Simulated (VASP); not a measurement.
**Hg: single point with PBEsol**

Hg:

```
Hg
1.0
     2.60844   -4.51796    0.00000
    -5.21689    0.00000    0.00000
     0.00000    0.00000   -6.14982
Hg
6
Cartesian
  -2.6084 -1.5060 -1.5375
  -2.6084 -1.5060 -4.6124
  -2.6084 -4.5180 -3.0749
  -2.6084 -4.5180 0.0000
  0.0000 -3.0120 -1.5375
  0.0000 -3.0120 -4.6124
```

- Program: VASP 6.6.1
- Task: single point
- Functional: PBEsol
- Potentials or basis: VASP PAW PBE potentials, release 64 (Hg)
- Cutoff: 520 eV
- k mesh: 9 × 9 × 6
- Occupations: gaussian, width 0.1 eV
- Spin: no spin polarisation
- Dipole correction: no
- Further INCAR settings: ALGO = Fast; EDIFF = 1e-06; NBANDS = 45

The pressure is 0.4 GPa and the band gap on the k mesh is zero (bands 36 and 37 overlap by 3.00 eV).

Levels at points of the mesh, in eV from the Fermi level:
```csv
k point,band 34,band 35,band 36,band 37,band 38,band 39
"(0.00, 0.00, 0.00)",-1.06,-0.63,1.89,1.89,1.95,1.95
"(0.00, 0.00, 0.50)",-0.64,0.08,0.08,2.91,2.91,2.91
```

Wall time 3.7 min on 1 thread of Intel(R) Xeon(R) Platinum 8259CL CPU @ 2.50GHz (Skylake/Cascade Lake), on a shared host, peak memory 0.38 GiB.

Caveat: the PAW data sets were made with another functional, which shifts forces and pressure a little; spin-orbit coupling is left out, which moves the levels of the heavy elements.
